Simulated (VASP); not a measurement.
MnS, 2 atoms in the cell. It takes space group Fm-3m (No. 225, cubic). The conventional cell has a = 5.243 Å, b = 5.243 Å, c = 5.243 Å, α = 90.00°, β = 90.00°, γ = 90.00°. Within 3.5 Å of Mn (site symmetry m-3m) lie 6 S at 2.62 Å. Within 3.5 Å of S (site symmetry m-3m) lie 6 Mn at 2.62 Å. 

| Property | Result |
| --- | --- |
| Program | VASP 6.6.1 |
| Task | single point |
| Functional | RPBE |
| Potentials or basis | VASP PAW PBE potentials, release 64 (Mn_pv, S) |
| Cutoff | 520 eV |
| k mesh | 9 × 9 × 9 |
| Occupations | fermi-dirac, width 0.05 eV |
| Spin | collinear spin, ferromagnetic start |
| Starting moments | [4.0, 0.0] μB |
| Dipole correction | no |
| Further INCAR settings | ALGO = Fast; EDIFF = 1e-06; NBANDS = 20 |

Potentials or basis: VASP PAW PBE potentials, release 64 (Mn_pv, S).

Run with:

```bash
$ cat potpaw_PBE.64/Mn_pv/POTCAR potpaw_PBE.64/S/POTCAR > POTCAR
$ mpirun -np 1 vasp_std > vasp.out
```

Hardware: 1 thread of Oxide Virtual Turin-like Processor (shared host).

Question: Estimate the wall time of this run.

Answer: Wall time 90 s on 1 thread of Oxide Virtual Turin-like Processor, with other jobs on the host, peak memory 0.15 GiB. Counts: scf iterations 15, k points 35.
